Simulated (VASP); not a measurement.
# CoSi2 in VASP: single point with PBE

Aim: the single point of CoSi2 with PBE.

Program: VASP 6.6.1. These are calculated values, not measurements. Logs are shortened: lines on timing, memory, paths and dates and some standing lists are left out, and cuts for length are marked.

## Step 1: The cell of the first run

The cell holds a slab with vacuum, 6 atoms: a = 3.617 Å, b = 3.617 Å, c = 25.764 Å, α = 90.00°, β = 90.00°, γ = 120.00°.

## Step 2: Single point, PBE

The input, INCAR:

```
SYSTEM = CoSi2
PREC = Accurate
ENCUT = 520
EDIFF = 1E-6
ISMEAR = 1
SIGMA = 0.1
LREAL = .FALSE.
LASPH = .TRUE.
NELM = 120
ALGO = Normal
ISIF = 2
LWAVE = .FALSE.
LCHARG = .FALSE.
LDIPOL = .TRUE.
IDIPOL = 3
DIPOL = 0.5 0.5 0.671
GGA = PE
NBANDS = 26
GGA_COMPAT = .FALSE.
NELMDL = -8
```

The input, KPOINTS:

```
regular mesh
0
G
  12 12 1
  0 0 0
```

The input, POSCAR:

```
CoSi2
1.0
    3.6174700872      0.0000000000      0.0000000000
   -1.8087350436      3.1328209929      0.0000000000
    0.0000000000      0.0000000000     25.7640118183
Si Co
4 2
Direct
    0.3333333333      0.6666666667      0.5755364129
    0.6666666667      0.3333333333      0.6428893034
    1.0000000000      0.0000000000      0.6993554710
    0.3333333333      0.6666666667      0.7642932038
    1.0000000000      0.0000000000      0.6085301859
    0.6666666667      0.3333333333      0.7342609116
```

Potentials or basis: VASP PAW PBE potentials, release 64 (Si, Co).

On the command line:

```sh
$ cat potpaw_PBE.64/Si/POTCAR potpaw_PBE.64/Co/POTCAR > POTCAR
$ mpirun -np 1 vasp_std > vasp.out
```

OUTCAR:

```text
SYSTEM = CoSi2
   PREC = Accurate
   ENCUT = 520
   EDIFF = 1E-6
   ISMEAR = 1
   LREAL = .FALSE.
   LASPH = .TRUE.
   NELM = 120
   ISIF = 2
   GGA = PE
   NELMDL = -8

 ion  position               nearest neighbor table
   1  0.333  0.667  0.576-   5 2.25   5 2.25   5 2.25   2 2.72   2 2.72   2 2.72
   2  0.667  0.333  0.643-   5 2.27   5 2.27   5 2.27   6 2.35   3 2.55   3 2.55   3 2.55   1 2.72
                             1 2.72   1 2.72
   3  0.000  0.000  0.699-   6 2.27   6 2.27   6 2.27   5 2.34   2 2.55   2 2.55   2 2.55   4 2.68
                             4 2.68   4 2.68
   4  0.333  0.667  0.764-   6 2.23   6 2.23   6 2.23   3 2.68   3 2.68   3 2.68
   5  0.000  0.000  0.609-   1 2.25   1 2.25   1 2.25   2 2.27   2 2.27   2 2.27   3 2.34
   6  0.667  0.333  0.734-   4 2.23   4 2.23   4 2.23   3 2.27   3 2.27   3 2.27   2 2.35

  LATTYP: Found a hexagonal cell.
 ALAT       =     3.6174700872
 C/A-ratio  =     7.1221077707

  Lattice vectors:

 A1 = (   3.6174700872,   0.0000000000,   0.0000000000)
 A2 = (  -1.8087350436,   3.1328209929,   0.0000000000)
 A3 = (   0.0000000000,   0.0000000000,  25.7640118183)

Analysis of symmetry for initial positions (statically):
=====================================================================
 Subroutine PRICEL returns:
 Original cell was already a primitive cell.

 Routine SETGRP: Setting up the symmetry group for a
 hexagonal supercell.

 Subroutine GETGRP returns: Found  6 space group operations
 (whereof  6 operations were pure point group operations)
 out of a pool of 24 trial point group operations.

The static configuration has the point symmetry C_3v.

Analysis of symmetry for dynamics (positions and initial velocities):
=====================================================================
 Subroutine PRICEL returns:
 Original cell was already a primitive cell.

 Routine SETGRP: Setting up the symmetry group for a
 hexagonal supercell.

 Subroutine GETGRP returns: Found  6 space group operations
 (whereof  6 operations were pure point group operations)
 out of a pool of 24 trial point group operations.

The dynamic configuration has the point symmetry C_3v.

 Subroutine INISYM returns: Found  6 space group operations
 (whereof  6 operations are pure point group operations),
 and found     1 'primitive' translations

----------------------------------------------------------------------------------------

                                     Primitive cell

  volume of cell :     291.9806

  direct lattice vectors                    reciprocal lattice vectors
     3.617470087  0.000000000  0.000000000     0.276436287  0.159600565  0.000000000
    -1.808735044  3.132820993  0.000000000     0.000000000  0.319201130  0.000000000
     0.000000000  0.000000000 25.764011818     0.000000000  0.000000000  0.038813831

  length of vectors
     3.617470087  3.617470087 25.764011818     0.319201130  0.319201130  0.038813831

  position of ions in fractional coordinates (direct lattice)
     0.333333333  0.666666667  0.575536413
     0.666666667  0.333333333  0.642889303
     0.000000000  0.000000000  0.699355471
     0.333333333  0.666666667  0.764293204
     0.000000000  0.000000000  0.608530186
     0.666666667  0.333333333  0.734260912

  ion indices of the primitive-cell ions
   primitive index   ion index
                 1           1
                 2           2
                 3           3
                 4           4
                 5           5
                 6           6

----------------------------------------------------------------------------------------

 KPOINTS: regular mesh

Automatic generation of k-mesh.
 Grid dimensions read from file:
 generate k-points for:   12   12    1

 Generating k-lattice:

  Cartesian coordinates                     Fractional coordinates (reciprocal lattice)
     0.023036357  0.013300047  0.000000000     0.083333333 -0.000000000  0.000000000
     0.000000000  0.026600094  0.000000000     0.000000000  0.083333333  0.000000000
     0.000000000  0.000000000  0.038813831     0.000000000  0.000000000  1.000000000

  Length of vectors
     0.026600094  0.026600094  0.038813831

  Shift w.r.t. Gamma in fractional coordinates (k-lattice)
     0.000000000  0.000000000  0.000000000

 Subroutine IBZKPT returns following result:
 ===========================================

 Found     19 irreducible k-points:

 Following reciprocal coordinates:
            Coordinates               Weight
  0.000000  0.000000  0.000000      1.000000
  0.083333 -0.000000  0.000000      6.000000
  0.166667 -0.000000  0.000000      6.000000
  0.250000 -0.000000  0.000000      6.000000
  0.333333 -0.000000  0.000000      6.000000
  0.416667 -0.000000  0.000000      6.000000
[... 11 lines left out ...]
  0.333333  0.250000  0.000000     12.000000
  0.333333  0.333333  0.000000      2.000000
   k-points           NKPTS =     19   k-points in BZ     NKDIM =     19   number of bands    NBANDS=     26
   number of dos      NEDOS =    301   number of ions     NIONS =      6
   total plane-waves  NPLWV = 150528
   dimension x,y,z NGX =    28 NGY =   28 NGZ =  192
   dimension x,y,z NGXF=    56 NGYF=   56 NGZF=  384
   ions per type =               4   2
   NGX,Y,Z   is equivalent  to a cutoff of  12.87, 12.87, 12.39 a.u.
   NGXF,Y,Z  is equivalent  to a cutoff of  25.74, 25.74, 24.78 a.u.
 SYSTEM =  CoSi2
   PREC   = accura    normal or accurate (medium, high low for compatibility)
   ISTART =      0    job   : 0-new  1-cont  2-samecut
   ICHARG =      2    charge: 1-file 2-atom 10-const
   ISPIN  =      1    spin polarized calculation?
   LNONCOLLINEAR =      F non collinear calculations
   LSORBIT =      F    spin-orbit coupling
   LASPH  =      T    aspherical Exc in radial PAW
   ENCUT  =  520.0 eV  38.22 Ry    6.18 a.u.   6.73  6.73 47.90*2*pi/ulx,y,z
   NELM   =    120;   NELMIN=  2; NELMDL= -8     # of ELM steps
   EDIFF  = 0.1E-05   stopping-criterion for ELM
   LREAL  =      F    real-space projection
   EDIFFG = 0.1E-04   stopping-criterion for IOM
   NSW    =      0    number of steps for IOM
   IBRION =     -1    ionic relax: 0-MD 1-quasi-New 2-CG
   NFREE  =      0    steps in history (QN), initial steepest desc. (CG)
   ISIF   =      2    stress and relaxation
   ISYM   =      2    0-nonsym 1-usesym 2-fastsym
   POTIM  = 0.5000    time-step for ionic-motion
   TEBEG  =    0.0;   TEEND  =   0.0 temperature during run
   PSTRESS=    0.0 pullay stress
   NELECT =      34.0000    total number of electrons
   NUPDOWN=      -1.0000    fix difference up-down
   EMIN   =  10.00;   EMAX   =-10.00  energy-range for DOS
   EFERMI =   0.00;   METHOD = LEGACY
   ISMEAR =     1;   SIGMA  =   0.10  broadening in eV -4-tet -1-fermi 0-gaus
   EFERMI_NEDOS =   21; number of points for ismear=-14 and -15
   IALGO  =     38    algorithm
   IMIX   =      4    mixing-type and parameters
     AMIX     =   0.40;   BMIX     =  1.00
     AMIX_MAG =   1.60;   BMIX_MAG =  1.00
  volume/ion in A,a.u.               =      48.66       328.40
  Fermi-wavevector in a.u.,A,eV,Ry     =   0.799435  1.510713  8.695432  0.639096
  Thomas-Fermi vector in A             =   1.906538
   LORBIT       =      0    0 simple, 1 ext, 2 COOP (PROOUT), +10 PAW based schemes
   GGA     = PE    functional components
   LHFCALC =     F    Hartree Fock is set to
   AEXX    =    0.0000 exact exchange contribution
   IVDW    =     0    specifies the selected vdW correction
   LEPSILON=     F    determine dielectric tensor
   LRPA    =     F    only Hartree local field effects (RPA)
 non-spin polarized calculation
 Methfessel and Paxton  Order N= 1 SIGMA  =   0.10
  energy-cutoff  :      520.00
  volume of cell :      291.98
 maximum number of plane-waves:      7895
 NGX is ok and might be reduce to    28
   NGX = 13   NGY = 13   NGZ = 95

 dipolmoment           0.000000      0.000000     -0.035345 electrons x Angstroem

 number of electron      33.9999994 magnetization

 dipolmoment           0.000000      0.000000      0.013979 electrons x Angstroem

 Free energy of the ion-electron system (eV)
  ---------------------------------------------------
  ext. energy  EPLUGINS =         0.00000000
  ---------------------------------------------------
  free energy    TOTEN  =       -36.22341141 eV

  energy without entropy =      -36.21742525  energy(sigma->0) =      -36.22141602

 E-fermi :  -0.8201     XC(G=0):  -3.7747

 val. band max:       -0.8272355534   @ k =   0.2500  -0.0000   0.0000
 cond. band min:      -0.8147808086   @ k =   0.1667   0.0833   0.0000
 fundamental gap:      0.0124547448
 Fermi energy:        -0.8201301101

 k-point     1 :       0.0000    0.0000    0.0000
  band No.  band energies     occupation
      1     -13.6221      2.00000
      2     -11.4795      2.00000
      3      -8.6058      2.00000
      4      -4.9619      2.00000
      5      -4.5785      2.00000
      6      -4.5785      2.00000
[... 18 lines left out ...]
     25       3.8656      0.00000
     26       3.9142      0.00000

 k-point     2 :       0.0833   -0.0000    0.0000
  band No.  band energies     occupation
      1     -13.5207      2.00000
      2     -11.3767      2.00000
      3      -8.5380      2.00000
      4      -5.1884      2.00000
      5      -4.5639      2.00000
      6      -4.5001      2.00000
[... 18 lines left out ...]
     25       4.1510      0.00000
     26       4.1917      0.00000

 k-point     3 :       0.1667   -0.0000    0.0000
  band No.  band energies     occupation
      1     -13.2184      2.00000
      2     -11.0716      2.00000
      3      -8.3463      2.00000
      4      -5.7161      2.00000
      5      -4.7951      2.00000
      6      -4.5206      2.00000
[... 427 lines left out ...]
 k-point    18 :       0.3333    0.2500    0.0000
  band No.  band energies     occupation
      1     -10.1845      2.00000
      2      -9.1371      2.00000
      3      -8.3033      2.00000
      4      -8.1111      2.00000
      5      -6.1878      2.00000
      6      -5.6064      2.00000
[... 18 lines left out ...]
     25       5.3354      0.00000
     26       6.0736      0.00000

 k-point    19 :       0.3333    0.3333    0.0000
  band No.  band energies     occupation
      1      -9.4761      2.00000
      2      -9.4390      2.00000
      3      -8.6358      2.00000
      4      -7.9928      2.00000
      5      -5.8943      2.00000
      6      -5.8751      2.00000
[... 18 lines left out ...]
     25       5.3517      0.00000
     26       6.8986      0.00000

------------------------ aborting loop because EDIFF is reached ----------------------------------------

 vacuum level on the upper side and lower side of the slab       (xc-potential included)         0.097        -0.121

  FORCE on cell =-STRESS in cart. coord.  units (eV):
  Direction    XX          YY          ZZ          XY          YZ          ZX
  --------------------------------------------------------------------------------------
  -------------------------------------------------------------------------------------
  Total        4.7291280      4.7291280     -0.6519363      0.0000000      0.0000000      0.0000000
  in kB       25.9500163     25.9500163     -3.5773524      0.0000000      0.0000000      0.0000000
  external PRESSURE =      16.1075601 kB  Pullay stress =       0.0000000 kB

 VOLUME and BASIS-vectors are now :
 -----------------------------------------------------------------------------
  energy-cutoff  :      520.00
  volume of cell :      291.98
      direct lattice vectors                 reciprocal lattice vectors
     3.617470087  0.000000000  0.000000000     0.276436287  0.159600565  0.000000000
    -1.808735044  3.132820993  0.000000000     0.000000000  0.319201130  0.000000000
     0.000000000  0.000000000 25.764011818     0.000000000  0.000000000  0.038813831

 POSITION                                       TOTAL-FORCE (eV/Angst)
 -----------------------------------------------------------------------------------
     -0.00000      2.08855     14.82813        -0.000000      0.000000      0.678092
      1.80874      1.04427     16.56341        -0.000000     -0.000000     -0.097957
      0.00000      0.00000     18.01820        -0.000000      0.000000      0.109723
     -0.00000      2.08855     19.69126         0.000000      0.000000     -0.044490
      0.00000      0.00000     15.67818        -0.000000      0.000000     -0.627781
      1.80874      1.04427     18.91751         0.000000     -0.000000     -0.017587
 -----------------------------------------------------------------------------------
    total drift:                                0.000000      0.000000     -0.000102

  FREE ENERGIE OF THE ION-ELECTRON SYSTEM (eV)
  ---------------------------------------------------
  free  energy   TOTEN  =       -36.2234114128 eV

  energy  without entropy=      -36.2174252475  energy(sigma->0) =      -36.22141602

 vacuum level on the upper side and lower side of the slab         3.867         3.649
```

It took 5.1 min on 1 thread of Intel Xeon 8481C, shared host; peak memory 0.43 GiB.

What came out:

```
Free energy            : -36.2234 eV
Largest force          : 0.678 eV/Å
Band gap on the k mesh : zero (bands 17 and 18 overlap by 2.19 eV)
```

Forces on the atoms (eV/Å):
```
Si   0.000  0.000  0.678
Si   0.000  0.000 -0.098
Si   0.000  0.000  0.110
Si   0.000  0.000 -0.044
Co   0.000  0.000 -0.628
Co   0.000  0.000 -0.018
```

Spin polarisation is off, so any magnetic state and its effect on volume and gap are missing.
